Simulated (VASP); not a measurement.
# CaCo2 in VASP: further runs

CaCo2 is run at these levels: PBEsol; tasks: single point.

Program: VASP 6.6.1. These are calculated values, not measurements. Logs are shortened: lines on timing, memory, paths and dates and some standing lists are left out, and cuts for length are marked.

## Step 1: The cell of the first run

It takes space group P6/mmm (No. 191, hexagonal). Conventional cell: a = 3.722 Å, b = 3.722 Å, c = 4.227 Å, α = 90.00°, β = 90.00°, γ = 120.00°. Ca (site symmetry 6/mmm) has 12 Co at 3.01 Å and 6 Ca at 3.72 Å within 4.0 Å. Within 2.8 Å of Co (site symmetry -6m2) lie 3 Co at 2.15 Å.

## Step 2: Single point, PBEsol, collinear spin, ferromagnetic start (16.90 Å³/atom)

INCAR

```
SYSTEM = CaCo2
PREC = Accurate ; ENCUT = 690
EDIFF = 1E-6 ; ISMEAR = 0
SIGMA = 0.05 ; LREAL = .FALSE.
LASPH = .TRUE. ; NELM = 200
ALGO = Normal ; ISIF = 2
LWAVE = .FALSE. ; LCHARG = .FALSE.
ISPIN = 2 ; MAGMOM = 0 1.33 1.33
LORBIT = 11 ; LMAXMIX = 4
GGA = PS ; NBANDS = 33
GGA_COMPAT = .FALSE.
```

KPOINTS

```
Automatic mesh
0
G
  10 10 8
  0 0 0
```

POSCAR

```
CaCo2
1.0
    3.7218822956      0.0000000000      0.0000000000
   -1.8609411478      3.2232446179      0.0000000000
    0.0000000000      0.0000000000      4.2270692409
Ca Co
1 2
Direct
    0.0000000000      0.0000000000      0.0000000000
    0.3333333333      0.6666666667      0.5000000000
    0.6666666667      0.3333333333      0.5000000000
```

Potentials or basis: VASP PAW PBE potentials, release 64 (Ca_sv, Co_sv).

Started as:

```bash
cat potpaw_PBE.64/Ca_sv/POTCAR potpaw_PBE.64/Co_sv/POTCAR > POTCAR
mpirun -np 1 vasp_std > vasp.out
```

OUTCAR:

```text
SYSTEM = CaCo2
   PREC = Accurate
   ENCUT = 690
   EDIFF = 1E-6
   ISMEAR = 0
   LREAL = .FALSE.
   LASPH = .TRUE.
   NELM = 200
   ISIF = 2
   ISPIN = 2
   LORBIT = 11
   GGA = PS

 ion  position               nearest neighbor table
   1  0.000  0.000  0.000-
   2  0.333  0.667  0.500-   3 2.15   3 2.15   3 2.15
   3  0.667  0.333  0.500-   2 2.15   2 2.15   2 2.15

  LATTYP: Found a hexagonal cell.
 ALAT       =     3.7218822956
 C/A-ratio  =     1.1357342616

  Lattice vectors:

 A1 = (   3.7218822956,   0.0000000000,   0.0000000000)
 A2 = (  -1.8609411478,   3.2232446179,   0.0000000000)
 A3 = (   0.0000000000,   0.0000000000,   4.2270692409)

Analysis of symmetry for initial positions (statically):
=====================================================================
 Subroutine PRICEL returns:
 Original cell was already a primitive cell.

 Routine SETGRP: Setting up the symmetry group for a
 hexagonal supercell.

 Subroutine GETGRP returns: Found 24 space group operations
 (whereof 24 operations were pure point group operations)
 out of a pool of 24 trial point group operations.

The static configuration has the point symmetry D_6h.

Analysis of symmetry for dynamics (positions and initial velocities):
=====================================================================
 Subroutine PRICEL returns:
 Original cell was already a primitive cell.

 Routine SETGRP: Setting up the symmetry group for a
 hexagonal supercell.

 Subroutine GETGRP returns: Found 24 space group operations
 (whereof 24 operations were pure point group operations)
 out of a pool of 24 trial point group operations.

The dynamic configuration has the point symmetry D_6h.

Analysis of structural, dynamic, and magnetic symmetry:
=====================================================================
 Subroutine PRICEL returns:
 Original cell was already a primitive cell.

 Routine SETGRP: Setting up the symmetry group for a
 hexagonal supercell.

 Subroutine GETGRP returns: Found 24 space group operations
 (whereof 24 operations were pure point group operations)
 out of a pool of 24 trial point group operations.

The overall configuration has the point symmetry D_6h.

 Subroutine INISYM returns: Found 24 space group operations
 (whereof 24 operations are pure point group operations),
 and found     1 'primitive' translations

----------------------------------------------------------------------------------------

                                     Primitive cell

  volume of cell :      50.7102

  direct lattice vectors                    reciprocal lattice vectors
     3.721882296  0.000000000  0.000000000     0.268681253  0.155123194  0.000000000
    -1.860941148  3.223244618  0.000000000     0.000000000  0.310246388  0.000000000
     0.000000000  0.000000000  4.227069241     0.000000000  0.000000000  0.236570527

  length of vectors
     3.721882296  3.721882296  4.227069241     0.310246388  0.310246388  0.236570527

  position of ions in fractional coordinates (direct lattice)
     0.000000000  0.000000000  0.000000000
     0.333333333  0.666666667  0.500000000
     0.666666667  0.333333333  0.500000000

  ion indices of the primitive-cell ions
   primitive index   ion index
                 1           1
                 2           2
                 3           3

----------------------------------------------------------------------------------------

 KPOINTS: Automatic mesh

Automatic generation of k-mesh.
 Grid dimensions read from file:
 generate k-points for:   10   10    8

 Generating k-lattice:

  Cartesian coordinates                     Fractional coordinates (reciprocal lattice)
     0.026868125  0.015512319  0.000000000     0.100000000  0.000000000  0.000000000
     0.000000000  0.031024639  0.000000000     0.000000000  0.100000000  0.000000000
     0.000000000  0.000000000  0.029571316     0.000000000  0.000000000  0.125000000

  Length of vectors
     0.031024639  0.031024639  0.029571316

  Shift w.r.t. Gamma in fractional coordinates (k-lattice)
     0.000000000  0.000000000  0.000000000

 Subroutine IBZKPT returns following result:
 ===========================================

 Found     70 irreducible k-points:

 Following reciprocal coordinates:
            Coordinates               Weight
  0.000000  0.000000  0.000000      1.000000
  0.100000  0.000000  0.000000      6.000000
  0.200000  0.000000  0.000000      6.000000
  0.300000  0.000000  0.000000      6.000000
  0.400000 -0.000000  0.000000      6.000000
  0.500000  0.000000  0.000000      3.000000
[... 16 lines left out ...]
  0.300000  0.100000  0.125000     24.000000
  0.400000  0.100000  0.125000     24.000000
 [... further k-points ...]
   k-points           NKPTS =     70   k-points in BZ     NKDIM =     70   number of bands    NBANDS=     33
   number of dos      NEDOS =    301   number of ions     NIONS =      3
   total plane-waves  NPLWV =  36864
[... 51 lines left out ...]
 NGX is ok and might be reduce to    32
   NGX = 15   NGY = 15   NGZ = 19

 number of electron      43.9999956 magnetization       2.1339213

 Free energy of the ion-electron system (eV)
  ---------------------------------------------------
  ext. energy  EPLUGINS =         0.00000000
  ---------------------------------------------------
  free energy    TOTEN  =       -17.04078768 eV

  energy without entropy =      -17.03909859  energy(sigma->0) =      -17.03994314

 E-fermi :   6.2602     XC(G=0): -11.2825

 val. band max:        6.2575618400   @ k =   0.0000   0.0000   0.2500
 cond. band min:       6.2710442245   @ k =   0.1000   0.1000   0.1250
 fundamental gap:      0.0134823845
 Fermi energy:         6.2602082204

 spin component 1

 k-point     1 :       0.0000    0.0000    0.0000
  band No.  band energies     occupation
      1     -88.9512      1.00000
      2     -88.7892      1.00000
      3     -52.5758      1.00000
      4     -52.5758      1.00000
      5     -52.2316      1.00000
      6     -52.1145      1.00000
[... 25 lines left out ...]
     32      17.0357      0.00000
     33      17.0594      0.00000

 k-point     2 :       0.1000    0.0000    0.0000
  band No.  band energies     occupation
      1     -88.9477      1.00000
      2     -88.7927      1.00000
      3     -52.5798      1.00000
      4     -52.5674      1.00000
      5     -52.2291      1.00000
      6     -52.1170      1.00000
[... 25 lines left out ...]
     32      16.3456      0.00000
     33      17.1293      0.00000
[... 754 lines left out ...]
     32      16.1861      0.00000
     33      17.3934      0.00000

 k-point    24 :       0.4000    0.1000    0.1250
  band No.  band energies     occupation
      1     -88.8975      1.00000
      2     -88.8435      1.00000
      3     -52.6179      1.00000
      4     -52.4495      1.00000
      5     -52.2344      1.00000
      6     -52.1927      1.00000
[... 25 lines left out ...]
     32      15.1991      0.00000
     33      17.8746      0.00000

 [... further k-points ...]

 spin component 2

 k-point     1 :       0.0000    0.0000    0.0000
  band No.  band energies     occupation
      1     -87.5112      1.00000
      2     -87.3424      1.00000
      3     -51.2349      1.00000
      4     -51.2349      1.00000
      5     -50.7431      1.00000
      6     -50.7431      1.00000
[... 25 lines left out ...]
     32      17.2525      0.00000
     33      17.2587      0.00000

 k-point     2 :       0.1000    0.0000    0.0000
  band No.  band energies     occupation
      1     -87.5075      1.00000
      2     -87.3461      1.00000
      3     -51.2390      1.00000
      4     -51.2260      1.00000
      5     -50.7525      1.00000
      6     -50.7390      1.00000
[... 25 lines left out ...]
     32      16.4117      0.00000
     33      17.1679      0.00000
[... 754 lines left out ...]
     32      16.1819      0.00000
     33      17.4782      0.00000

 k-point    24 :       0.4000    0.1000    0.1250
  band No.  band energies     occupation
      1     -87.4552      1.00000
      2     -87.3990      1.00000
      3     -51.2792      1.00000
      4     -51.1031      1.00000
      5     -50.8778      1.00000
      6     -50.6982      1.00000
[... 25 lines left out ...]
     32      15.2037      0.00000
     33      18.1756      0.00000

 [... further k-points ...]

------------------------ aborting loop because EDIFF is reached ----------------------------------------

  FORCE on cell =-STRESS in cart. coord.  units (eV):
  Direction    XX          YY          ZZ          XY          YZ          ZX
  --------------------------------------------------------------------------------------
  -------------------------------------------------------------------------------------
  Total        1.0490733      1.0490733      1.0516379      0.0000000      0.0000000      0.0000000
  in kB       33.1452374     33.1452374     33.2262669      0.0000000      0.0000000      0.0000000
  external PRESSURE =      33.1722472 kB  Pullay stress =       0.0000000 kB

 VOLUME and BASIS-vectors are now :
 -----------------------------------------------------------------------------
  energy-cutoff  :      690.00
  volume of cell :       50.71
      direct lattice vectors                 reciprocal lattice vectors
     3.721882296  0.000000000  0.000000000     0.268681253  0.155123194  0.000000000
    -1.860941148  3.223244618  0.000000000     0.000000000  0.310246388  0.000000000
     0.000000000  0.000000000  4.227069241     0.000000000  0.000000000  0.236570527

 POSITION                                       TOTAL-FORCE (eV/Angst)
 -----------------------------------------------------------------------------------
      0.00000      0.00000      0.00000        -0.000000      0.000000      0.000000
     -0.00000      2.14883      2.11353         0.000000      0.000000      0.000000
      1.86094      1.07441      2.11353        -0.000000      0.000000      0.000000
 -----------------------------------------------------------------------------------
    total drift:                                0.000000      0.000000      0.000000

  FREE ENERGIE OF THE ION-ELECTRON SYSTEM (eV)
  ---------------------------------------------------
  free  energy   TOTEN  =       -17.0407876833 eV

  energy  without entropy=      -17.0390985901  energy(sigma->0) =      -17.03994314

 total charge

# of ion       s       p       d       tot
------------------------------------------
    1        2.067   5.856   0.284   8.207
    2        2.310   6.090   6.768  15.167
    3        2.310   6.090   6.768  15.167
--------------------------------------------------
tot          6.686  18.036  13.819  38.541

 magnetization (x)

# of ion       s       p       d       tot
------------------------------------------
    1       -0.008  -0.012  -0.049  -0.069
    2        0.002  -0.006   1.203   1.199
    3        0.002  -0.006   1.203   1.199
--------------------------------------------------
tot         -0.004  -0.024   2.357   2.330
```

Wall time 2.4 min (1 thread of Intel Xeon 6975P-C (Granite Rapids), shared host); peak memory 0.4 GiB.

What came out:

```yaml
Free_energy: -17.0408 eV
Pressure: 3.3 GPa
Net_moment: 2.13 μB per cell
Site_moments: Ca -0.07; Co +1.20 μB
Valence_electrons_inside_the_program's_atomic_spheres: Ca 8.21; Co 15.17
```

Levels at points of the mesh, in eV from the Fermi level:
Spin up:
| k point | band 19 | band 20 | band 21 | band 22 | band 23 | band 24 | band 25 | band 26 | band 27 | band 28 |
| --- | --- | --- | --- | --- | --- | --- | --- | --- | --- | --- |
| (0.00, 0.00, 0.00) | -2.19 | -2.19 | -1.02 | -1.02 | -0.78 | 2.39 | 2.84 | 3.64 | 3.64 | 5.74 |
| (0.50, 0.00, 0.00) | -2.16 | -1.71 | -1.59 | -0.58 | -0.28 | 0.76 | 2.66 | 3.40 | 4.28 | 5.64 |
| (0.00, 0.00, 0.50) | -2.24 | -2.24 | -2.01 | -0.90 | -0.90 | -0.61 | 4.61 | 4.61 | 4.85 | 5.33 |
| (0.50, 0.00, 0.50) | -1.73 | -1.28 | -0.61 | -0.52 | -0.27 | 0.64 | 1.50 | 1.88 | 2.56 | 5.87 |
Spin down:
```csv
k point,band 18,band 19,band 20,band 21,band 22,band 23,band 24,band 25
"(0.00, 0.00, 0.00)",-1.29,-1.23,-1.23,0.25,0.33,0.33,2.33,2.97
"(0.50, 0.00, 0.00)",-1.44,-1.37,-0.78,-0.67,0.89,0.90,1.84,2.96
"(0.00, 0.00, 0.50)",-1.44,-1.24,-1.24,-1.17,0.48,0.52,0.52,4.60
"(0.50, 0.00, 0.50)",-0.92,-0.82,-0.73,0.02,0.85,0.92,1.59,1.72
```

Caveat: the cell stands under pressure; the PAW data sets were made with another functional, which shifts forces and pressure a little.

## Step 3: Single point, PBEsol, collinear spin, ferromagnetic start (17.96 Å³/atom)

This run uses another cell than the first one, of 17.96 Å³/atom.

INCAR

```
  ALGO = Normal
  EDIFF = 1E-6
  ENCUT = 690
  GGA = PS
  GGA_COMPAT = F
  ISIF = 2
  ISMEAR = 0
  ISPIN = 2
  LASPH = T
  LCHARG = F
  LMAXMIX = 4
  LORBIT = 11
  LREAL = F
  LWAVE = F
  MAGMOM = 0 1.34 1.34
  NBANDS = 33
  NELM = 200
  PREC = Accurate
  SIGMA = 0.05
```

KPOINTS

```
k-points
0
Gamma
  10 10 8
```

POSCAR

```
CaCo2
1.0
    3.7626576313      0.0000000000      0.0000000000
   -1.8813288157      3.2585570945      0.0000000000
    0.0000000000      0.0000000000      4.3944463136
Ca Co
1 2
Direct
    0.0000000000      0.0000000000      0.0000000000
    0.3333333333      0.6666666667      0.5000000000
    0.6666666667      0.3333333333      0.5000000000
```

Potentials or basis: VASP PAW PBE potentials, release 64 (Ca_sv, Co_sv).

Started as:

```bash
cat potpaw_PBE.64/Ca_sv/POTCAR potpaw_PBE.64/Co_sv/POTCAR > POTCAR
mpirun -np 1 vasp_std > vasp.out
```

Run time: 3.1 min. Hardware: 1 thread of Intel Xeon Platinum 8488C (Sapphire Rapids), shared host; peak memory 0.42 GiB.

The run converged. Its results:

```yaml
Free_energy: -17.0613 eV
Pressure: -1.5 GPa
Net_moment: 2.18 μB per cell
Site_moments: Ca -0.07; Co +1.24 μB
Valence_electrons_inside_the_program's_atomic_spheres: Ca 8.17; Co 15.14
```

Levels at points of the mesh, in eV from the Fermi level:
Spin up:
```
           k point  band 20  band 21  band 22  band 23  band 24  band 25  band 26  band 27
(0.00, 0.00, 0.00)    -2.13    -1.02    -1.02    -0.79     1.97     2.61     3.59     3.59
(0.50, 0.00, 0.00)    -1.69    -1.54    -0.62    -0.32     0.66     2.45     3.21     4.20
(0.00, 0.00, 0.50)    -2.20    -2.06    -0.93    -0.93    -0.67     4.40     4.40     4.48
(0.50, 0.00, 0.50)    -1.29    -0.64    -0.63    -0.31     0.58     1.44     1.73     2.61
```
Spin down:
```
           k point  band 19  band 20  band 21  band 22  band 23  band 24
(0.00, 0.00, 0.00)    -1.13    -1.13     0.29     0.37     0.37     1.87
(0.50, 0.00, 0.00)    -1.29    -0.68    -0.64     0.90     0.90     1.78
(0.00, 0.00, 0.50)    -1.18    -1.17    -1.17     0.47     0.53     0.53
(0.50, 0.00, 0.50)    -0.80    -0.79    -0.02     0.86     0.92     1.51
```

Caveat: the PAW data sets were made with another functional, which shifts forces and pressure a little.

## Step 4: Single point, PBEsol, collinear spin, ferromagnetic start (atom 3 (Co) moved 0.08 Å along y)

INCAR

```
SYSTEM = CaCo2
  PREC = Accurate
  ENCUT = 520
  EDIFF = 1E-6
  ISMEAR = 0
  SIGMA = 0.05
  LREAL = .FALSE.
  LASPH = .TRUE.
  NELM = 150
  ALGO = Normal
  ISIF = 2
  LWAVE = .FALSE.
  LCHARG = .FALSE.
  ISPIN = 2
  MAGMOM = 0 1.34 1.34
  LORBIT = 11
  LMAXMIX = 4
  GGA = PS
  NBANDS = 25
```

KPOINTS

```
Automatic mesh
0
G
  10 10 8
  0 0 0
```

POSCAR

```
CaCo2
1.0
    3.7512521727      0.0000000000      0.0000000000
   -1.8756260864      3.2486796776      0.0000000000
    0.0000000000      0.0000000000      4.3345186680
Ca Co
1 2
Direct
    0.0000000000      0.0000000000      0.0000000000
    0.3333333333      0.6666666667      0.5000000000
    0.6789793610      0.3579587221      0.5000000000
```

Potentials or basis: VASP PAW PBE potentials, release 64 (Ca_sv, Co).

Started as:

```bash
cat potpaw_PBE.64/Ca_sv/POTCAR potpaw_PBE.64/Co/POTCAR > POTCAR
mpirun -np 1 vasp_std > vasp.out
```

It took 5 min on 1 thread of Intel Xeon 8481C, shared host; peak memory 0.41 GiB.

Results (log left out):

| Property | Result |
| --- | --- |
| Free energy | -16.8984 eV |
| Pressure | 0.2 GPa |
| Largest force | 1.090 eV/Å |
| Net moment | 2.15 μB per cell |
| Site moments | Ca -0.07; Co +1.20 μB |
| Valence electrons inside the program's atomic spheres | Ca 8.18; Co 8.31 |

Forces on the atoms (eV/Å):
```
Ca   0.000  0.108  0.000
Co   0.000  0.981  0.000
Co   0.000 -1.090  0.000
```

Stress tensor (GPa, compression positive):
```
 2.44  0.00  0.00
 0.00 -2.15  0.00
 0.00  0.00  0.19
```

Levels at points of the mesh, in eV from the Fermi level:
Spin up:
| k point | band 12 | band 13 | band 14 | band 15 | band 16 | band 17 | band 18 | band 19 |
| --- | --- | --- | --- | --- | --- | --- | --- | --- |
| (0.00, 0.00, 0.00) | -2.14 | -1.15 | -0.88 | -0.78 | 2.13 | 2.68 | 3.56 | 3.65 |
| (0.50, 0.00, 0.00) | -1.67 | -1.60 | -0.64 | -0.19 | 0.72 | 2.57 | 3.25 | 4.27 |
| (0.00, 0.50, 0.00) | -1.69 | -1.44 | -0.58 | -0.55 | 0.59 | 2.42 | 3.25 | 4.25 |
| (0.00, 0.00, 0.50) | -2.18 | -2.00 | -1.04 | -0.79 | -0.65 | 4.45 | 4.45 | 4.60 |
| (0.50, 0.00, 0.50) | -1.33 | -0.67 | -0.59 | -0.17 | 0.63 | 1.44 | 1.84 | 2.61 |
| (0.00, 0.50, 0.50) | -1.18 | -0.57 | -0.56 | -0.54 | 0.48 | 1.50 | 1.66 | 2.62 |
Spin down:
```tsv
k point	band 10	band 11	band 12	band 13	band 14	band 15	band 16	band 17
(0.00, 0.00, 0.00)	-1.19	-1.16	-1.07	0.19	0.27	0.49	2.05	2.79
(0.50, 0.00, 0.00)	-1.47	-1.24	-0.77	-0.64	0.84	1.01	1.81	2.86
(0.00, 0.50, 0.00)	-1.45	-1.32	-0.64	-0.60	0.59	0.94	1.66	2.71
(0.00, 0.00, 0.50)	-1.31	-1.31	-1.15	-1.11	0.37	0.46	0.64	4.41
(0.50, 0.00, 0.50)	-0.85	-0.81	-0.77	-0.06	0.78	1.03	1.52	1.71
(0.00, 0.50, 0.50)	-1.05	-0.77	-0.71	0.07	0.61	0.90	1.54	1.56
```

Caveat: the cell differs from its parent crystal (atom 3 (Co) moved 0.08 Å along y); the PAW data sets were made with another functional, which shifts forces and pressure a little.

## Step 5: The runs side by side

```tsv
potentials or basis	cell	cutoff (eV)	gap on the mesh (eV)	pressure (GPa)	moment (μB)
VASP PAW PBE potentials, release 64 (Ca_sv, Co_sv)	a = 3.722, b = 3.722, c = 4.227 Å, angles 90.0, 90.0, 120.0°, 3 atoms, atomic positions A	690	none	3.3	2.13
VASP PAW PBE potentials, release 64 (Ca_sv, Co_sv)	a = 3.763, b = 3.763, c = 4.394 Å, angles 90.0, 90.0, 120.0°, 3 atoms, atomic positions A	690	none	-1.5	2.18
VASP PAW PBE potentials, release 64 (Ca_sv, Co)	a = 3.751, b = 3.751, c = 4.335 Å, angles 90.0, 90.0, 120.0°, 3 atoms, atomic positions B	520	none	0.2	2.15
```

Alike in all rows: task single point; level PBEsol; spin collinear, ferromagnetic start; k mesh 10 × 10 × 8; smearing gaussian 0.05 eV.

Caveats: the PAW data sets were made with another functional, which shifts forces and pressure a little; the cell stands under pressure (at least some runs).

Total energies depend on the potentials used, so only differences within one code and one set of settings carry meaning.
